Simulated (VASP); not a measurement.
# Te2Mo (P2_1/m) in VASP: a series of runs

Runs on Te2Mo. Level: PBE+D3(BJ). Tasks: single point.

Everything below comes from runs of VASP 6.6.1. Logs are shortened: lines on timing, memory, paths and dates and some standing lists are left out, and cuts for length are marked.

**1. The cell of the first run**

It takes space group P2_1/m (No. 11, monoclinic). The conventional cell has a = 3.543 Å, b = 13.703 Å, c = 3.543 Å, α = 90.00°, β = 120.00°, γ = 90.00°. Within 4.1 Å of Te (site symmetry 1) lie 3 Mo at 2.73 to 2.74 Å and 10 Te at 3.54 to 4.02 Å. Within 3.6 Å of Mo (site symmetry m) lie 6 Te at 2.73 to 2.74 Å and 6 Mo at 3.54 Å.

**2. Single point, PBE+D3(BJ) (atoms displaced along a vibrational mode, the cell strained)**

INCAR

```
PREC     = Accurate       # precision mode
ENCUT    = 500            # plane-wave cutoff, eV
EDIFF    = 1E-6           # SCF threshold, eV
ISMEAR   = 0              # smearing method
SIGMA    = 0.05           # smearing width, eV
LREAL    = False          # projectors in reciprocal space
LASPH    = True           # aspherical terms in the spheres
NELM     = 120            # most SCF steps
ALGO     = Normal         # electronic algorithm
ISIF     = 2              # what is computed and relaxed
LWAVE    = False          # write WAVECAR
LCHARG   = True           # write CHGCAR
GGA      = PE             # functional
IVDW     = 12             # dispersion correction
LELF     = True           # ELF
LVHAR    = True         
NBANDS   = 35             # bands
GGA_COMPAT= False
```

KPOINTS

```
Automatic mesh
0
Gamma
  9 9 2
```

POSCAR

```
Te2Mo
1.0
    3.5429890043      0.0000000000      0.0000000000
   -1.7714945021      3.0683184831      0.0000000000
    0.0000000000      0.0000000000     13.7031983276
Te Mo
4 2
Direct
    0.2758470415      0.6666666667      0.6173688251
    0.7241529585      0.3333333333      0.1173688251
    0.2758470415      0.6666666667      0.8826311749
    0.7241529585      0.3333333333      0.3826311749
    0.3901835439      0.6666666667      0.2500000000
    0.6098164561      0.3333333333      0.7500000000
```

Potentials or basis: VASP PAW PBE potentials, release 64 (Te, Mo_sv).

Command:

```sh
> cat potpaw_PBE.64/Te/POTCAR potpaw_PBE.64/Mo_sv/POTCAR > POTCAR
> mpirun -np 1 vasp_std > vasp.out
```

OUTCAR:

```text
PREC = Accurate
   ENCUT = 500
   EDIFF = 1E-6
   ISMEAR = 0
   LREAL = False
   LASPH = True
   NELM = 120
   ISIF = 2
   GGA = PE
   IVDW = 12
 IVDW          = 12

 ion  position               nearest neighbor table
   1  0.276  0.667  0.617-   6 2.73   6 2.74   6 2.74   3 3.63   4 3.64
   2  0.724  0.333  0.117-   5 2.73   5 2.74   5 2.74   4 3.63   3 3.64
   3  0.276  0.667  0.883-   6 2.73   6 2.74   6 2.74   1 3.63   2 3.64
   4  0.724  0.333  0.383-   5 2.73   5 2.74   5 2.74   2 3.63   1 3.64
   5  0.390  0.667  0.250-   2 2.73   4 2.73   2 2.74   4 2.74   2 2.74   4 2.74
   6  0.610  0.333  0.750-   1 2.73   3 2.73   1 2.74   3 2.74   1 2.74   3 2.74

  LATTYP: Found a hexagonal cell.
 ALAT       =     3.5429890043
 C/A-ratio  =     3.8676942861

  Lattice vectors:

 A1 = (   3.5429890043,   0.0000000000,   0.0000000000)
 A2 = (  -1.7714945021,   3.0683184831,   0.0000000000)
 A3 = (   0.0000000000,   0.0000000000,  13.7031983276)

Analysis of symmetry for initial positions (statically):
=====================================================================
 Subroutine PRICEL returns:
 Original cell was already a primitive cell.

 Routine SETGRP: Setting up the symmetry group for a
 hexagonal supercell.

 Subroutine GETGRP returns: Found  4 space group operations
 (whereof  2 operations were pure point group operations)
 out of a pool of 24 trial point group operations.

The static configuration has the point symmetry S_2 .
 The point group associated with its full space group is C_2h.

Analysis of symmetry for dynamics (positions and initial velocities):
=====================================================================
 Subroutine PRICEL returns:
 Original cell was already a primitive cell.

 Routine SETGRP: Setting up the symmetry group for a
 hexagonal supercell.

 Subroutine GETGRP returns: Found  4 space group operations
 (whereof  2 operations were pure point group operations)
 out of a pool of 24 trial point group operations.

The dynamic configuration has the point symmetry S_2 .
 The point group associated with its full space group is C_2h.

 Subroutine INISYM returns: Found  4 space group operations
 (whereof  2 operations are pure point group operations),
 and found     1 'primitive' translations

----------------------------------------------------------------------------------------

                                     Primitive cell

  volume of cell :     148.9677

  direct lattice vectors                    reciprocal lattice vectors
     3.542989004  0.000000000  0.000000000     0.282247560  0.162955704  0.000000000
    -1.771494502  3.068318483  0.000000000     0.000000000  0.325911409  0.000000000
     0.000000000  0.000000000 13.703198328     0.000000000  0.000000000  0.072975664

  length of vectors
     3.542989004  3.542989004 13.703198328     0.325911409  0.325911409  0.072975664

  position of ions in fractional coordinates (direct lattice)
     0.275847042  0.666666667  0.617368825
     0.724152958  0.333333333  0.117368825
     0.275847042  0.666666667  0.882631175
     0.724152958  0.333333333  0.382631175
     0.390183544  0.666666667  0.250000000
     0.609816456  0.333333333  0.750000000

  ion indices of the primitive-cell ions
   primitive index   ion index
                 1           1
                 2           2
                 3           3
                 4           4
                 5           5
                 6           6

----------------------------------------------------------------------------------------

 KPOINTS: Automatic mesh

Automatic generation of k-mesh.
 Grid dimensions read from file:
 generate k-points for:    9    9    2

 Generating k-lattice:

  Cartesian coordinates                     Fractional coordinates (reciprocal lattice)
     0.031360840  0.018106189  0.000000000     0.111111111 -0.000000000  0.000000000
     0.000000000  0.036212379  0.000000000     0.000000000  0.111111111  0.000000000
     0.000000000  0.000000000  0.036487832     0.000000000  0.000000000  0.500000000

  Length of vectors
     0.036212379  0.036212379  0.036487832

  Shift w.r.t. Gamma in fractional coordinates (k-lattice)
     0.000000000  0.000000000  0.000000000

 Subroutine IBZKPT returns following result:
 ===========================================

 Found     82 irreducible k-points:

 Following reciprocal coordinates:
            Coordinates               Weight
  0.000000  0.000000  0.000000      1.000000
  0.111111  0.000000  0.000000      2.000000
  0.000000  0.111111  0.000000      2.000000
 -0.111111  0.111111  0.000000      2.000000
  0.222222  0.000000  0.000000      2.000000
  0.000000  0.222222  0.000000      2.000000
[... 16 lines left out ...]
  0.333333  0.111111  0.000000      2.000000
 -0.111111  0.444444  0.000000      2.000000
 [... further k-points ...]
   k-points           NKPTS =     82   k-points in BZ     NKDIM =     82   number of bands    NBANDS=     35
   number of dos      NEDOS =    301   number of ions     NIONS =      6
   total plane-waves  NPLWV =  78400
   dimension x,y,z NGX =    28 NGY =   28 NGZ =  100
   dimension x,y,z NGXF=    56 NGYF=   56 NGZF=  200
   ions per type =               4   2
   NGX,Y,Z   is equivalent  to a cutoff of  13.14, 13.14, 12.13 a.u.
   NGXF,Y,Z  is equivalent  to a cutoff of  26.28, 26.28, 24.26 a.u.
 SYSTEM =  unknown system
   PREC   = accura    normal or accurate (medium, high low for compatibility)
   ISTART =      0    job   : 0-new  1-cont  2-samecut
   ICHARG =      2    charge: 1-file 2-atom 10-const
   ISPIN  =      1    spin polarized calculation?
   LNONCOLLINEAR =      F non collinear calculations
   LSORBIT =      F    spin-orbit coupling
   LASPH  =      T    aspherical Exc in radial PAW
   ENCUT  =  500.0 eV  36.75 Ry    6.06 a.u.   6.46  6.46 24.98*2*pi/ulx,y,z
   NELM   =    120;   NELMIN=  2; NELMDL= -5     # of ELM steps
   EDIFF  = 0.1E-05   stopping-criterion for ELM
   LREAL  =      F    real-space projection
   EDIFFG = 0.1E-04   stopping-criterion for IOM
   NSW    =      0    number of steps for IOM
   IBRION =     -1    ionic relax: 0-MD 1-quasi-New 2-CG
   NFREE  =      0    steps in history (QN), initial steepest desc. (CG)
   ISIF   =      2    stress and relaxation
   ISYM   =      2    0-nonsym 1-usesym 2-fastsym
   POTIM  = 0.5000    time-step for ionic-motion
   TEBEG  =    0.0;   TEEND  =   0.0 temperature during run
   PSTRESS=    0.0 pullay stress
   NELECT =      52.0000    total number of electrons
   NUPDOWN=      -1.0000    fix difference up-down
   EMIN   =  10.00;   EMAX   =-10.00  energy-range for DOS
   EFERMI =   0.00;   METHOD = LEGACY
   ISMEAR =     0;   SIGMA  =   0.05  broadening in eV -4-tet -1-fermi 0-gaus
   EFERMI_NEDOS =   21; number of points for ismear=-14 and -15
   IALGO  =     38    algorithm
   IMIX   =      4    mixing-type and parameters
     AMIX     =   0.40;   BMIX     =  1.00
     AMIX_MAG =   1.60;   BMIX_MAG =  1.00
  volume/ion in A,a.u.               =      24.83       167.55
  Fermi-wavevector in a.u.,A,eV,Ry     =   1.152688  2.178265 18.077929  1.328690
  Thomas-Fermi vector in A             =   2.289338
   LORBIT       =      0    0 simple, 1 ext, 2 COOP (PROOUT), +10 PAW based schemes
   GGA     = PE    functional components
   LHFCALC =     F    Hartree Fock is set to
   AEXX    =    0.0000 exact exchange contribution
   IVDW    =    12    specifies the selected vdW correction
   LEPSILON=     F    determine dielectric tensor
   LRPA    =     F    only Hartree local field effects (RPA)
 non-spin polarized calculation
 Gauss-broadening in eV      SIGMA  =   0.05
  energy-cutoff  :      500.00
  volume of cell :      148.97
 maximum number of plane-waves:      3853
 NGX is ok and might be reduce to    28

 number of electron      51.9999998 magnetization

 Free energy of the ion-electron system (eV)
  ---------------------------------------------------
  ext. energy  EPLUGINS =         0.00000000
  ---------------------------------------------------
  free energy    TOTEN  =       -35.91483238 eV

  energy without entropy =      -35.91483238  energy(sigma->0) =      -35.91483238

 E-fermi :   8.5599     XC(G=0): -10.5099

 val. band max:        8.3461104922   @ k =   0.0000   0.0000   0.0000
 cond. band min:       8.9684283977   @ k =  -0.2222   0.4444   0.0000
 fundamental gap:      0.6223179055
 Fermi energy:         8.5599336490

 k-point     1 :       0.0000    0.0000    0.0000
  band No.  band energies     occupation
      1     -52.6073      2.00000
      2     -52.6073      2.00000
      3     -26.7568      2.00000
      4     -26.7567      2.00000
      5     -26.6486      2.00000
      6     -26.6486      2.00000
[... 27 lines left out ...]
     34      11.5823      0.00000
     35      13.8825      0.00000

 k-point     2 :       0.1111    0.0000    0.0000
  band No.  band energies     occupation
      1     -52.6063      2.00000
      2     -52.6063      2.00000
      3     -26.7537      2.00000
      4     -26.7537      2.00000
      5     -26.6626      2.00000
      6     -26.6626      2.00000
[... 27 lines left out ...]
     34      11.3439      0.00000
     35      14.5748      0.00000

 k-point     3 :       0.0000    0.1111    0.0000
  band No.  band energies     occupation
      1     -52.6063      2.00000
      2     -52.6063      2.00000
      3     -26.7537      2.00000
      4     -26.7537      2.00000
      5     -26.6614      2.00000
      6     -26.6614      2.00000
[... 27 lines left out ...]
     34      11.3539      0.00000
     35      14.5507      0.00000

 k-point     4 :      -0.1111    0.1111    0.0000
  band No.  band energies     occupation
      1     -52.6063      2.00000
      2     -52.6063      2.00000
      3     -26.7537      2.00000
      4     -26.7537      2.00000
      5     -26.6613      2.00000
      6     -26.6613      2.00000
[... 27 lines left out ...]
     34      11.4255      0.00000
     35      14.5102      0.00000

 k-point     5 :       0.2222    0.0000    0.0000
  band No.  band energies     occupation
      1     -52.6037      2.00000
      2     -52.6037      2.00000
      3     -26.7460      2.00000
      4     -26.7460      2.00000
      5     -26.6979      2.00000
      6     -26.6979      2.00000
[... 638 lines left out ...]
 k-point    22 :       0.3333   -0.1111    0.0000
  band No.  band energies     occupation
      1     -52.6017      2.00000
      2     -52.6017      2.00000
      3     -26.7401      2.00000
      4     -26.7401      2.00000
      5     -26.7205      2.00000
      6     -26.7205      2.00000
[... 27 lines left out ...]
     34      12.0692      0.00000
     35      14.0722      0.00000

 k-point    23 :       0.3333    0.1111    0.0000
  band No.  band energies     occupation
      1     -52.5993      2.00000
      2     -52.5993      2.00000
      3     -26.7509      2.00000
      4     -26.7509      2.00000
      5     -26.7328      2.00000
      6     -26.7328      2.00000
[... 27 lines left out ...]
     34      12.2411      0.00000
     35      12.5377      0.00000

 k-point    24 :      -0.1111    0.4444    0.0000
  band No.  band energies     occupation
      1     -52.5993      2.00000
      2     -52.5993      2.00000
      3     -26.7494      2.00000
      4     -26.7494      2.00000
      5     -26.7329      2.00000
      6     -26.7329      2.00000
[... 27 lines left out ...]
     34      12.4594      0.00000
     35      12.5798      0.00000

 [... further k-points ...]

------------------------ aborting loop because EDIFF is reached ----------------------------------------

 Edisp (eV)   -3.23634

 E8    (eV) :    -1.4920

  FORCE on cell =-STRESS in cart. coord.  units (eV):
  Direction    XX          YY          ZZ          XY          YZ          ZX
  --------------------------------------------------------------------------------------
  -------------------------------------------------------------------------------------
  Total      -2.43893    -2.33079    -1.36625     0.17608     0.00000     0.00000
  in kB     -26.23116   -25.06811   -14.69424     1.89378     0.00000     0.00000
  external pressure =      -22.00 kB  Pullay stress =        0.00 kB

 VOLUME and BASIS-vectors are now :
 -----------------------------------------------------------------------------
  energy-cutoff  :      500.00
  volume of cell :      148.97
      direct lattice vectors                 reciprocal lattice vectors
     3.542989004  0.000000000  0.000000000     0.282247560  0.162955704  0.000000000
    -1.771494502  3.068318483  0.000000000     0.000000000  0.325911409  0.000000000
     0.000000000  0.000000000 13.703198328     0.000000000  0.000000000  0.072975664

 POSITION                                       TOTAL-FORCE (eV/Angst)
 -----------------------------------------------------------------------------------
     -0.20367      2.04555      8.45993         0.081953      0.025636      0.261355
      1.97517      1.02277      1.60833        -0.081953     -0.025636      0.261355
     -0.20367      2.04555     12.09487         0.081953      0.025636     -0.261355
      1.97517      1.02277      5.24327        -0.081953     -0.025636     -0.261355
      0.20142      2.04555      3.42580        -0.057313     -0.013088      0.000000
      1.57007      1.02277     10.27740         0.057313      0.013088     -0.000000
 -----------------------------------------------------------------------------------
    total drift:                               -0.000000      0.000000     -0.000000

  FREE ENERGIE OF THE ION-ELECTRON SYSTEM (eV)
  ---------------------------------------------------
  free  energy   TOTEN  =       -39.1511708543 eV

  energy  without entropy=      -39.1511708543  energy(sigma->0) =      -39.15117085
```

Run time: 12 min. Hardware: 1 thread of Oxide Virtual Turin-like, shared host; peak memory 0.45 GiB.

Results:

```yaml
Free_energy: -39.1512 eV
Pressure: -2.2 GPa
Largest_force: 0.275 eV/Å
Band_gap_on_the_k_mesh: 0.62 eV (least direct gap 0.99 eV)
Dispersion_energy_per_atom: -0.539 eV
```

Forces in eV/Å, atoms in the order of the input:
```
Te   0.082  0.026  0.261
Te  -0.082 -0.026  0.261
Te   0.082  0.026 -0.261
Te  -0.082 -0.026 -0.261
Mo  -0.057 -0.013  0.000
Mo   0.057  0.013  0.000
```

Caveat: the cell differs from its parent crystal (atoms displaced along a vibrational mode, the cell strained); spin-orbit coupling is left out, which moves the levels of the heavy elements.

(Continued in part 2 of 2.)
